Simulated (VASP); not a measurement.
# Be3S5 (R3m) in VASP: single point with PBE

Aim: the single point of Be3S5 with PBE.

All numbers are computed with VASP 6.6.1; they aren't measurements. Logs are shortened: lines on timing, memory, paths and dates and some standing lists are left out, and cuts for length are marked.

## (1) The cell of the first run

Symmetry: R3m, No. 160, trigonal system. The conventional cell has a = 6.696 Å, b = 6.696 Å, c = 11.957 Å, α = 90.00°, β = 90.00°, γ = 120.00°. Within 2.7 Å of Be (site symmetry 3m) lie 3 S at 2.04 Å and 1 Be at 2.11 Å. Be (site symmetry 3m) has 4 S at 2.04 to 2.75 Å within 2.8 Å. Within 2.7 Å of Be (site symmetry 3m) lie 4 S at 2.01 to 2.18 Å and 1 Be at 2.11 Å. S (site symmetry m) has 3 Be at 2.04 to 2.18 Å within 2.7 Å. S (site symmetry 3m) has 1 S at 1.92 Å within 2.5 Å. Within 2.5 Å of S (site symmetry 3m) lie 1 S at 1.92 Å and 1 Be at 2.01 Å.

The cell was generated, and may not be a known phase.

## (2) Single point, PBE

INCAR reads:

```
PREC = Accurate
ENCUT = 600
EDIFF = 1E-6
ISMEAR = 0
SIGMA = 0.2
LREAL = False
LASPH = True
NELM = 120
ALGO = Normal
ISIF = 2
LWAVE = False
LCHARG = False
GGA = PE
NBANDS = 28
GGA_COMPAT = False
```

KPOINTS reads:

```
Automatic mesh
0
Gamma
  3 3 3
```

POSCAR reads:

```
Be3S5
1.0
    3.3478404211      1.9328765683      3.9858224173
   -3.3478404211      1.9328765683      3.9858224173
    0.0000000000     -3.8657531366      3.9858224173
Be S
3 5
Direct
    0.0627293972      0.0627293972      0.0627293972
    0.3274815088      0.3274815088      0.3274815088
    0.8862456638      0.8862456638      0.8862456638
    0.1439313116      0.6712055850      0.1439313116
    0.1439313116      0.1439313116      0.6712055850
    0.6712055850      0.1439313116      0.1439313116
    0.5573395832      0.5573395832      0.5573395832
    0.7178424188      0.7178424188      0.7178424188
```

Potentials or basis: VASP PAW PBE potentials, release 64 (Be, S).

Run with:

```
> cat potpaw_PBE.64/Be/POTCAR potpaw_PBE.64/S/POTCAR > POTCAR
> mpirun -np 1 vasp_std > vasp.out
```

OUTCAR:

```text
PREC = Accurate
   ENCUT = 600
   EDIFF = 1E-6
   ISMEAR = 0
   LREAL = False
   LASPH = True
   NELM = 120
   ISIF = 2
   GGA = PE

 ion  position               nearest neighbor table
   1  0.063  0.063  0.063-   5 2.04   4 2.04   6 2.04   3 2.11
   2  0.327  0.327  0.327-   5 2.04   4 2.04   6 2.04
   3  0.886  0.886  0.886-   8 2.01   1 2.11   5 2.18   6 2.18   4 2.18
   4  0.144  0.671  0.144-   2 2.04   1 2.04   3 2.18
   5  0.144  0.144  0.671-   2 2.04   1 2.04   3 2.18
   6  0.671  0.144  0.144-   2 2.04   1 2.04   3 2.18
   7  0.557  0.557  0.557-   8 1.92
   8  0.718  0.718  0.718-   7 1.92   3 2.01

  LATTYP: Found a trigonal (rhomboedric) cell.
 ALAT       =     5.5525514546
 COS(alpha) =     0.2729332076

  Lattice vectors:

 A1 = (   3.3478404211,   1.9328765683,   3.9858224173)
 A2 = (  -3.3478404211,   1.9328765683,   3.9858224173)
 A3 = (   0.0000000000,  -3.8657531366,   3.9858224173)

Analysis of symmetry for initial positions (statically):
=====================================================================
 Subroutine PRICEL returns:
 Original cell was already a primitive cell.

 Routine SETGRP: Setting up the symmetry group for a
 trigonal (rhombohedral) supercell.

 Subroutine GETGRP returns: Found  6 space group operations
 (whereof  6 operations were pure point group operations)
 out of a pool of 12 trial point group operations.

The static configuration has the point symmetry C_3v.

Analysis of symmetry for dynamics (positions and initial velocities):
=====================================================================
 Subroutine PRICEL returns:
 Original cell was already a primitive cell.

 Routine SETGRP: Setting up the symmetry group for a
 trigonal (rhombohedral) supercell.

 Subroutine GETGRP returns: Found  6 space group operations
 (whereof  6 operations were pure point group operations)
 out of a pool of 12 trial point group operations.

The dynamic configuration has the point symmetry C_3v.

 Subroutine INISYM returns: Found  6 space group operations
 (whereof  6 operations are pure point group operations),
 and found     1 'primitive' translations

----------------------------------------------------------------------------------------

                                     Primitive cell

  volume of cell :     154.7526

  direct lattice vectors                    reciprocal lattice vectors
     3.347840421  1.932876568  3.985822417     0.149350010  0.086227268  0.083629750
    -3.347840421  1.932876568  3.985822417    -0.149350010  0.086227268  0.083629750
     0.000000000 -3.865753137  3.985822417     0.000000000 -0.172454537  0.083629750

  length of vectors
     5.552551455  5.552551455  5.552551455     0.191662470  0.191662470  0.191662470

  position of ions in fractional coordinates (direct lattice)
     0.062729397  0.062729397  0.062729397
     0.327481509  0.327481509  0.327481509
     0.886245664  0.886245664  0.886245664
     0.143931312  0.671205585  0.143931312
     0.143931312  0.143931312  0.671205585
     0.671205585  0.143931312  0.143931312
     0.557339583  0.557339583  0.557339583
     0.717842419  0.717842419  0.717842419

  ion indices of the primitive-cell ions
   primitive index   ion index
                 1           1
                 2           2
                 3           3
                 4           4
                 5           5
                 6           6
                 7           7
                 8           8

----------------------------------------------------------------------------------------

 KPOINTS: Automatic mesh

Automatic generation of k-mesh.
 Grid dimensions read from file:
 generate k-points for:    3    3    3

 Generating k-lattice:

  Cartesian coordinates                     Fractional coordinates (reciprocal lattice)
     0.049783337  0.028742423  0.027876583     0.333333333  0.000000000  0.000000000
    -0.049783337  0.028742423  0.027876583     0.000000000  0.333333333  0.000000000
     0.000000000 -0.057484846  0.027876583     0.000000000  0.000000000  0.333333333

  Length of vectors
     0.063887490  0.063887490  0.063887490

  Shift w.r.t. Gamma in fractional coordinates (k-lattice)
     0.000000000  0.000000000  0.000000000

 Subroutine IBZKPT returns following result:
 ===========================================

 Found      6 irreducible k-points:

 Following reciprocal coordinates:
            Coordinates               Weight
  0.000000  0.000000  0.000000      1.000000
  0.333333  0.000000 -0.000000      6.000000
  0.333333  0.333333 -0.000000      6.000000
 -0.333333  0.333333  0.000000      6.000000
  0.333333  0.333333  0.333333      2.000000
 -0.333333  0.333333  0.333333      6.000000
   k-points           NKPTS =      6   k-points in BZ     NKDIM =      6   number of bands    NBANDS=     28
   number of dos      NEDOS =    301   number of ions     NIONS =      8
   total plane-waves  NPLWV = 110592
   dimension x,y,z NGX =    48 NGY =   48 NGZ =   48
   dimension x,y,z NGXF=    96 NGYF=   96 NGZF=   96
   ions per type =               3   5
   NGX,Y,Z   is equivalent  to a cutoff of  14.37, 14.37, 14.37 a.u.
   NGXF,Y,Z  is equivalent  to a cutoff of  28.74, 28.74, 28.74 a.u.
 SYSTEM =  unknown system
   PREC   = accura    normal or accurate (medium, high low for compatibility)
   ISTART =      0    job   : 0-new  1-cont  2-samecut
   ICHARG =      2    charge: 1-file 2-atom 10-const
   ISPIN  =      1    spin polarized calculation?
   LNONCOLLINEAR =      F non collinear calculations
   LSORBIT =      F    spin-orbit coupling
   LASPH  =      T    aspherical Exc in radial PAW
   ENCUT  =  600.0 eV  44.10 Ry    6.64 a.u.  11.09 11.09 11.09*2*pi/ulx,y,z
   NELM   =    120;   NELMIN=  2; NELMDL= -5     # of ELM steps
   EDIFF  = 0.1E-05   stopping-criterion for ELM
   LREAL  =      F    real-space projection
   EDIFFG = 0.1E-04   stopping-criterion for IOM
   NSW    =      0    number of steps for IOM
   IBRION =     -1    ionic relax: 0-MD 1-quasi-New 2-CG
   NFREE  =      0    steps in history (QN), initial steepest desc. (CG)
   ISIF   =      2    stress and relaxation
   ISYM   =      2    0-nonsym 1-usesym 2-fastsym
   POTIM  = 0.5000    time-step for ionic-motion
   TEBEG  =    0.0;   TEEND  =   0.0 temperature during run
   PSTRESS=    0.0 pullay stress
   NELECT =      36.0000    total number of electrons
   NUPDOWN=      -1.0000    fix difference up-down
   EMIN   =  10.00;   EMAX   =-10.00  energy-range for DOS
   EFERMI =   0.00;   METHOD = LEGACY
   ISMEAR =     0;   SIGMA  =   0.20  broadening in eV -4-tet -1-fermi 0-gaus
   EFERMI_NEDOS =   21; number of points for ismear=-14 and -15
   IALGO  =     38    algorithm
   IMIX   =      4    mixing-type and parameters
     AMIX     =   0.40;   BMIX     =  1.00
     AMIX_MAG =   1.60;   BMIX_MAG =  1.00
  volume/ion in A,a.u.               =      19.34       130.54
  Fermi-wavevector in a.u.,A,eV,Ry     =   1.006846  1.902663 13.792750  1.013739
  Thomas-Fermi vector in A             =   2.139614
   LORBIT       =      0    0 simple, 1 ext, 2 COOP (PROOUT), +10 PAW based schemes
   GGA     = PE    functional components
   LHFCALC =     F    Hartree Fock is set to
   AEXX    =    0.0000 exact exchange contribution
   IVDW    =     0    specifies the selected vdW correction
   LEPSILON=     F    determine dielectric tensor
   LRPA    =     F    only Hartree local field effects (RPA)
 non-spin polarized calculation
 Gauss-broadening in eV      SIGMA  =   0.20
  energy-cutoff  :      600.00
  volume of cell :      154.75
 maximum number of plane-waves:      5191
 NGX is ok and might be reduce to    48

 number of electron      35.9999999 magnetization

 Free energy of the ion-electron system (eV)
  ---------------------------------------------------
  ext. energy  EPLUGINS =         0.00000000
  ---------------------------------------------------
  free energy    TOTEN  =       -31.12734740 eV

  energy without entropy =      -30.93614185  energy(sigma->0) =      -31.03174462

 E-fermi :   2.7827     XC(G=0):  -8.7607

 val. band max:        2.7772912050   @ k =   0.3333   0.3333  -0.0000
 cond. band min:       2.8135420082   @ k =   0.3333   0.0000  -0.0000
 fundamental gap:      0.0362508031
 Fermi energy:         2.7827150881

 k-point     1 :       0.0000    0.0000    0.0000
  band No.  band energies     occupation
      1     -12.7415      2.00000
      2     -10.4147      2.00000
      3      -9.0293      2.00000
      4      -9.0293      2.00000
      5      -7.7961      2.00000
      6      -4.1067      2.00000
[... 20 lines left out ...]
     27       9.1188      0.00000
     28       9.5974      0.00000

 k-point     2 :       0.3333    0.0000   -0.0000
  band No.  band energies     occupation
      1     -12.6944      2.00000
      2     -10.3483      2.00000
      3      -9.3217      2.00000
      4      -9.0319      2.00000
      5      -7.7952      2.00000
      6      -3.6694      2.00000
[... 20 lines left out ...]
     27       9.5670      0.00000
     28       9.6676      0.00000

 k-point     3 :       0.3333    0.3333   -0.0000
  band No.  band energies     occupation
      1     -12.6696      2.00000
      2     -10.3290      2.00000
      3      -9.3131      2.00000
      4      -9.1051      2.00000
      5      -7.8301      2.00000
      6      -3.7418      2.00000
[... 20 lines left out ...]
     27       9.4296      0.00000
     28      10.0627      0.00000

 k-point     4 :      -0.3333    0.3333    0.0000
  band No.  band energies     occupation
      1     -12.6603      2.00000
      2     -10.2516      2.00000
      3      -9.5169      2.00000
      4      -9.0578      2.00000
      5      -7.8396      2.00000
      6      -3.2143      2.00000
[... 20 lines left out ...]
     27       9.6131      0.00000
     28       9.8624      0.00000

 k-point     5 :       0.3333    0.3333    0.3333
  band No.  band energies     occupation
      1     -12.6622      2.00000
      2     -10.4165      2.00000
      3      -9.0796      2.00000
      4      -9.0796      2.00000
      5      -7.9077      2.00000
      6      -4.2583      2.00000
[... 20 lines left out ...]
     27       8.4512      0.00000
     28       9.6887      0.00000

 k-point     6 :      -0.3333    0.3333    0.3333
  band No.  band energies     occupation
      1     -12.6454      2.00000
      2     -10.2975      2.00000
      3      -9.3698      2.00000
      4      -9.0934      2.00000
      5      -7.9252      2.00000
      6      -3.6270      2.00000
[... 20 lines left out ...]
     27       8.9861      0.00000
     28       9.1898      0.00000

------------------------ aborting loop because EDIFF is reached ----------------------------------------

  FORCE on cell =-STRESS in cart. coord.  units (eV):
  Direction    XX          YY          ZZ          XY          YZ          ZX
  --------------------------------------------------------------------------------------
  -------------------------------------------------------------------------------------
  Total        0.2625891      0.2625891     -0.2824650      0.0000000      0.0000000      0.0000000
  in kB        2.7186244      2.7186244     -2.9244022      0.0000000      0.0000000      0.0000000
  external PRESSURE =       0.8376155 kB  Pullay stress =       0.0000000 kB

 VOLUME and BASIS-vectors are now :
 -----------------------------------------------------------------------------
  energy-cutoff  :      600.00
  volume of cell :      154.75
      direct lattice vectors                 reciprocal lattice vectors
     3.347840421  1.932876568  3.985822417     0.149350010  0.086227268  0.083629750
    -3.347840421  1.932876568  3.985822417    -0.149350010  0.086227268  0.083629750
     0.000000000 -3.865753137  3.985822417     0.000000000 -0.172454537  0.083629750

 POSITION                                       TOTAL-FORCE (eV/Angst)
 -----------------------------------------------------------------------------------
      0.00000      0.00000      0.75008         0.000000     -0.000000     -0.031184
      0.00000      0.00000      3.91585         0.000000     -0.000000      0.072884
      0.00000      0.00000     10.59725         0.000000     -0.000000      0.013103
     -1.76523      1.01916      3.82268         0.025884     -0.014944     -0.015741
      0.00000     -2.03831      3.82268         0.000000      0.029888     -0.015741
      1.76523      1.01916      3.82268        -0.025884     -0.014944     -0.015741
      0.00000      0.00000      6.66437         0.000000      0.000000      0.211442
      0.00000      0.00000      8.58358         0.000000     -0.000000     -0.219021
 -----------------------------------------------------------------------------------
    total drift:                               -0.000000     -0.000000      0.000378

  FREE ENERGIE OF THE ION-ELECTRON SYSTEM (eV)
  ---------------------------------------------------
  free  energy   TOTEN  =       -31.1273473983 eV

  energy  without entropy=      -30.9361418486  energy(sigma->0) =      -31.03174462
```

It took 38 s on 1 thread of Intel Xeon 8481C, shared host; peak memory 0.31 GiB.

Results:

| Quantity | Value |
| --- | --- |
| Free energy | -31.1273 eV |
| Pressure | 0.1 GPa |
| Largest force | 0.219 eV/Å |
| Band gap on the k mesh | zero (bands 18 and 19 overlap by 0.13 eV) |

Forces in eV/Å, atoms in the order of the input:
```
Be   0.000  0.000 -0.031
Be   0.000  0.000  0.073
Be   0.000  0.000  0.013
S    0.026 -0.015 -0.016
S    0.000  0.030 -0.016
S   -0.026 -0.015 -0.016
S    0.000  0.000  0.211
S    0.000  0.000 -0.219
```

Caveat: the k points lie up to 0.40 Å⁻¹ apart; semilocal functionals underestimate gaps, and a narrow one can read as zero.

The gap in the log of VASP goes by the Fermi energy; the results here count the filled bands.